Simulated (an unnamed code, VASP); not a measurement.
MgO in VASP and in the unnamed code

```
CELL_PARAMETERS angstrom
2.98043 0.00000 0.00000
0.00000 2.98043 0.00000
0.00000 0.00000 24.42993
ATOMIC_POSITIONS crystal
Mg 0.50000 0.50000 0.32839
Mg 0.00000 0.00000 0.41356
Mg 0.50000 0.50000 0.50000
Mg 0.00000 0.00000 0.58644
Mg 0.50000 0.50000 0.67161
O 0.00000 0.00000 0.32646
O 0.50000 0.50000 0.41389
O 0.00000 0.00000 0.50000
O 0.50000 0.50000 0.58611
O 0.00000 0.00000 0.67354
```

Alike in both runs: functional PBEsol; k mesh 8 × 8 × 1; occupations gaussian, width 0.05 eV; no spin polarisation.

The unnamed code relaxed the structure, and its values are those at the end. VASP's run is a single point on that final structure, the one shown.

|  | VASP | unnamed code |
| --- | --- | --- |
| version | VASP 6.6.1 | unnamed code |
| potentials or method | VASP PAW PBE potentials, release 64 (Mg, O) | plane-wave PAW, scalar-relativistic |
| plane-wave cutoff (eV) | 520 | 420 |
| valence electrons in the cell | 40 | 80 |

|  | VASP | unnamed code | unnamed code less VASP |
| --- | --- | --- | --- |
| gap on the k mesh at the Fermi level (eV) | 3.67 | 3.69 | +0.015 |
| rms of the force components (eV/Å) | 0.005 | 0.000 | -0.0046 |

VASP's potentials were made for PBE, not for PBEsol, and the unnamed code warns of the same on its side. VASP's potentials hold 40 valence electrons a cell and the unnamed code's 80, so a difference there can come from the potentials and not from the codes.

How long it took:

- unnamed code: 8.5 s of wall time on 8 threads of an Arm Neoverse V1, started by `dft run input.yaml --threads 8 --pin off --max-ram 18432MiB --backend cpu --events-out ev --progress --plain --runs-dir out`.

Each time is that of a single run on a host shared with other jobs, which can slow it. The unnamed code's time covers its whole relaxation, of 4 steps. The unnamed code was a development build. These times show the scale of the cost.
